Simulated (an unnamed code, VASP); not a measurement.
## Two plane-wave programs on TiTl2

Contents of INCAR:

```
PREC     = Accurate       # precision mode
ENCUT    = 520            # plane-wave cutoff, eV
EDIFF    = 1E-6           # SCF threshold, eV
ISMEAR   = 0              # smearing method
SIGMA    = 0.1            # smearing width, eV
LREAL    = F              # projectors in reciprocal space
LASPH    = T              # aspherical terms in the spheres
NELM     = 100            # most SCF steps
ALGO     = Fast           # electronic algorithm
ISIF     = 2              # what is computed and relaxed
LWAVE    = F              # write WAVECAR
LCHARG   = F              # write CHGCAR
GGA      = PE             # functional
NBANDS   = 26             # bands
```

File KPOINTS:

```
Automatic mesh
0
Gamma
  6 6 6
```

The input POSCAR:

```
TiTl2
1.0
   -1.9262233386      1.9262233386      4.7252666276
    1.9262233386     -1.9262233386      4.7252666276
    1.9262233386      1.9262233386     -4.7252666276
Ti Tl
1 2
Direct
    0.0000000000      0.0000000000      0.0000000000
    0.6650000000      0.6650000000      0.0000000000
    0.3350000000      0.3350000000      0.0000000000
```

Input for the unnamed code:

```yaml
crystal:
  lattice:
    - [-1.9262233386, 1.9262233386, 4.7252666276]
    - [1.9262233386, -1.9262233386, 4.7252666276]
    - [1.9262233386, 1.9262233386, -4.7252666276]
  atoms:
    - { symbol: Ti, position: [0.0, 0.0, 0.0] }
    - { symbol: Tl, position: [0.665, 0.665, 0.0] }
    - { symbol: Tl, position: [0.335, 0.335, 0.0] }
basis:
  ecutwfc: 420
kpoints:
  mp_grid: { grid: [6, 6, 6] }
hamiltonian:
  xc: pbe
scf:
  occupations: { method: gaussian, width: 0.1 }
  lower_state_search: "off"
output:
  forces: true
  stress: true
  eigenvalues: true
```

Alike in both runs: task single point; functional PBE; k mesh 6 × 6 × 6; occupations gaussian, width 0.1 eV; no spin polarisation.

|  | VASP | unnamed code |
| --- | --- | --- |
| version | VASP 6.6.1 | unnamed code |
| potentials or method | VASP PAW PBE potentials, release 64 (Ti_sv, Tl_d) | scalar-relativistic, plane waves, PAW |
| plane-wave cutoff (eV) | 520 | 420 |
| valence electrons in the cell | 38 | 38 |

```tsv
	VASP	unnamed code	unnamed code less VASP
gap on the k mesh at the Fermi level (eV)	none	none	-
pressure (GPa)	0.9	0.8	-0.01
traceless stress, the component that is largest in VASP (GPa)	3.58	3.58	+0.002
rms of the force components (eV/Å)	0.022	0.023	+0.0002
```

Atom by atom the forces differ by 0.000 eV/Å (rms over components). A gap of «none» marks a metal or a gap that the smearing closes.

The k mesh is coarse, so the values compare programs but aren't converged. Neither program's run includes spin-orbit coupling.

Time and hardware:

|  | unnamed code | VASP |
| --- | --- | --- |
| wall time | 1.3 s | not given |
| run on | 1 thread | 1 core |
| processor | Intel Xeon 6975P-C (Granite Rapids) | Intel Xeon 6975P-C (Granite Rapids) |
| launch command | `dft run input.yaml --threads 1 --pin off --max-ram 2560MiB --backend cpu --events-out ev --progress --plain --runs-dir out` | `mpirun -np 1 vasp_std > vasp.out` |

Each time is that of a single run on a host shared with other jobs, which can slow it. A time includes anything else that the run computed. The unnamed code was a development build. These times show the scale of the cost.
